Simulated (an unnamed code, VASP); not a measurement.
# One calculation of GaSi2, two programs

```xyz
3
Lattice="3.2265 0.0000 0.0000 -1.6132 2.7942 0.0000 0.0000 0.0000 5.0862" Properties=species:S:1:pos:R:3 pbc="T T T"
Ga    0.0000    0.0000    0.0000
Si    1.6132    0.9314    3.6873
Si    1.6132    0.9314    1.3989
```

Alike in both runs: task relaxation of cell and atoms; functional PBE; k mesh 6 × 6 × 4; occupations gaussian, width 0.1 eV; no spin polarisation.

|  | VASP | unnamed code |
| --- | --- | --- |
| version | VASP 6.6.1 | unnamed code |
| potentials or method | VASP PAW PBE potentials, release 64 (Ga_d, Si), cutoff 600 eV | scalar-relativistic, plane waves, PAW |
| valence electrons in the cell | 21 | 21 |

```csv
,VASP,unnamed code,unnamed code less VASP
"gap on the k mesh at the Fermi level, each at its own relaxed structure (eV)",none,none,-
relaxed volume (Å³/atom),20.74,20.66,-0.079
relaxed cell length with the largest relative difference (Å),3.769,3.762,-0.0062
```

A gap of «none» marks a metal or a gap that the smearing closes.

The k mesh is coarse, so the values compare programs but aren't converged. Noted on VASP's run: the volume moved by over 15 %.

Run times:

- unnamed code: 17 s of wall time on 1 thread of an Arm Neoverse V2, started by `dft run input.yaml --threads 1 --pin off --max-ram 2560MiB --backend cpu --events-out ev --progress --plain --runs-dir out`.

Each time is that of a single run on a shared host, so it is rough. The unnamed code's time covers its whole relaxation, of 9 steps. The unnamed code was a development build. These times show the scale of the cost.
